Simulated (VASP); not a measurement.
Here is a VASP 6.6.1 calculation.

INCAR

```
SYSTEM = SiO2
ALGO = Normal
EDIFF = 1E-6
ENCUT = 520
GGA = PE
ISIF = 2
ISMEAR = 0
LASPH = .True.
LCHARG = .True.
LELF = .True.
LREAL = .False.
LVHAR = .True.
LWAVE = .False.
NBANDS = 44
NELM = 100
PREC = Accurate
SIGMA = 0.1
```

File KPOINTS:

```
k-points
0
Gamma
  4 4 2
  0 0 0
```

The input POSCAR:

```
SiO2
1.0
    4.3741750069     -2.5744914835      0.0000000000
    4.3741750069      2.5744914835      0.0000000000
   -2.8703729974      0.0000000000      8.3577706756
Si O
4 8
Direct
    0.8502264237      0.3997448833      0.1251472349
    0.3997448833      0.8502264237      0.6251472349
    0.4794864360      0.0196792746      0.0000323944
    0.0196792746      0.4794864360      0.5000323944
    0.5757297294      0.6982779274      0.0526103885
    0.2529341666      0.1310868967      0.5268489114
    0.7156040991      0.1583556389      0.1086468688
    0.1583556389      0.7156040991      0.6086468688
    0.1310868967      0.2529341666      0.0268489114
    0.6982779274      0.5757297294      0.5526103885
    0.9717036678      0.4969159220      0.3127377763
    0.4969159220      0.9717036678      0.8127377763
```

Potentials or basis: VASP PAW PBE potentials, release 64 (Si, O).

Launch:

```console
$ cat potpaw_PBE.64/Si/POTCAR potpaw_PBE.64/O/POTCAR > POTCAR
$ mpirun -np 1 vasp_std > vasp.out
```

Q: What does it give for the pressure?

A: 0.1 GPa.

Q: What does it give for the largest force?

A: 0.117 eV/Å.

Stress tensor (GPa, compression positive):
```
 0.04  0.00  0.07
 0.00  0.22  0.00
 0.07  0.00 -0.01
```

Time and hardware: the PBE single point behind this (12 atoms in its input) took 3.6 min on one MPI rank of AMD EPYC 7R43 (Zen 3). The host was shared with other jobs.
